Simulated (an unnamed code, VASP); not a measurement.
## Two plane-wave programs on Hf2Nb

```
CELL_PARAMETERS angstrom
0.00000 3.99970 3.99970
3.99970 0.00000 3.99970
3.99970 3.99970 0.00000
ATOMIC_POSITIONS crystal
Hf 0.12500 0.12500 0.12500
Hf 0.62500 0.12500 0.12500
Hf 0.12500 0.12500 0.62500
Hf 0.12500 0.62500 0.12500
Nb 0.50000 0.50000 0.50000
Nb 0.75000 0.75000 0.75000
```

Alike in both runs: task relaxation of cell and atoms; functional PBE; k mesh 8 × 8 × 8; occupations gaussian, width 0.1 eV; no spin polarisation.

|  | VASP | unnamed code |
| --- | --- | --- |
| version | VASP 6.6.1 | unnamed code |
| potentials or method | VASP PAW PBE potentials, release 64 (Hf_pv, Nb_sv) | scalar-relativistic, plane waves, PAW |
| plane-wave cutoff (eV) | 600 | 420 |
| valence electrons in the cell | 66 | 130 |

|  | VASP | unnamed code | unnamed code less VASP |
| --- | --- | --- | --- |
| gap on the k mesh at the Fermi level, each at its own relaxed structure (eV) | none | none | - |
| relaxed volume (Å³/atom) | 21.31 | 21.37 | +0.062 |
| relaxed length of the cell vector where the two differ most in proportion (Å) | 5.655 | 5.660 | +0.0055 |

A gap of «none» marks a metal or a gap that the smearing closes. VASP's potentials hold 66 valence electrons a cell and the unnamed code's 130, so a difference there can come from the potentials and not from the codes.

Neither program's run includes spin-orbit coupling.

Cost of the runs:

|  | VASP | unnamed code |
| --- | --- | --- |
| wall time | not given | 35 s |
| run on | 1 core | 1 thread |
| processor | Intel Xeon 6975P-C (Granite Rapids) | Intel Xeon 6975P-C (Granite Rapids) |
| launch command | `mpirun -np 1 vasp_std > vasp.out` | `dft run input.yaml --threads 1 --pin off --max-ram 2560MiB --backend cpu --events-out ev --progress --plain --runs-dir out` |

Each run was timed once on a host shared with other jobs, which can slow it. The unnamed code's time covers its whole relaxation, of 4 steps. The unnamed code was a development build.
